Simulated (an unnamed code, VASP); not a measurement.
## SnTe in VASP and in the unnamed code

```xyz
2
Lattice="0.0000 3.2597 3.2597 3.2597 0.0000 3.2597 3.2597 3.2597 0.0000" Properties=species:S:1:pos:R:3 pbc="T T T"
Sn   -0.0935    0.0000    0.0000
Te    3.3467    3.2597    3.2597
```

Change from the starting cell: mode 1 frozen in at -0.092 Å, equal normal strain along x, y and z +0.0167.

Alike in both runs: task single point; functional PBE; k mesh 10 × 10 × 10; occupations gaussian, width 0.03 eV; no spin polarisation.

```csv
,VASP,unnamed code
version,VASP 6.6.1,unnamed code
potentials or method,"VASP PAW PBE potentials, release 64 (Sn_d, Te)","scalar-relativistic, plane waves, PAW"
plane-wave cutoff (eV),520,420
valence electrons in the cell,20,30
```

```tsv
	VASP	unnamed code	unnamed code less VASP
gap on the k mesh at the Fermi level (eV)	0.49	0.48	-0.005
least direct gap on the mesh (eV)	0.49	0.48	-0.005
pressure (GPa)	-1.6	-1.5	+0.04
traceless stress, the component that is largest in VASP (GPa)	0.45	0.44	-0.008
rms of the force components (eV/Å)	0.012	0.015	+0.0024
```

Atom by atom the forces differ by 0.002 eV/Å (rms over components). VASP's potentials hold 20 valence electrons a cell and the unnamed code's 30, so a difference there can come from the potentials and not from the codes.

Spin-orbit coupling is off throughout.

Run times:

- unnamed code: 15 s of wall time on 1 thread of an Arm Neoverse V1, started by `dft run input.yaml --threads 1 --pin off --max-ram 2048MiB --backend cpu --events-out ev --progress --plain --runs-dir out`.

Each run was timed once on a host shared with other jobs, which can slow it. A run may also have computed things that aren't shown. The unnamed code was a development build. These times show the scale of the cost.
